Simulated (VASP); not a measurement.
The system is TlMo.

```
Mo Tl
1.0
     3.42470    0.00000    0.00000
     0.00000    3.42470    0.00000
     0.00000    0.00000    3.42470
Mo Tl
1 1
Direct
  0.50000 0.50000 0.50000
  0.00000 0.00000 0.00000
```

Base run:

* Program: VASP 6.6.1
* Functional: r2SCAN
* Potentials or basis: VASP PAW PBE potentials, release 64 (Mo_sv, Tl_d)
* Cutoff: 550 eV
* k mesh: 8 × 8 × 8
* Occupations: fermi-dirac, width 0.01 eV
* Spin: no spin polarisation

Its results: band gap on the k mesh zero (an odd number of electrons rules out a gap without spin polarisation); pressure -9.8 GPa.

Question: The run is repeated on the same cell with these changes: k mesh from 8 × 8 × 8 to 5 × 5 × 5; occupations from fermi-dirac, width 0.01 eV to gaussian, width 0.0281 eV. What comes out?

Answer: Band gap on the k mesh zero (an odd number of electrons rules out a gap without spin polarisation); pressure -9.3 GPa.

Caveats: some runs use coarse meshes; the PAW data sets were made with another functional, which shifts forces and pressure a little; spin-orbit coupling is left out, which moves the levels of the heavy elements; the cell stands under tension (at least some runs).

Time and hardware: of two timed runs behind this (r2SCAN single point; inputs of 2 atoms), the shorter took 22 s of wall time and the longer 53 s, on one MPI rank of Intel Xeon 8481C. Launch command: `mpirun -np 1 vasp_std > vasp.out`. The hosts were shared, so the times are rough.
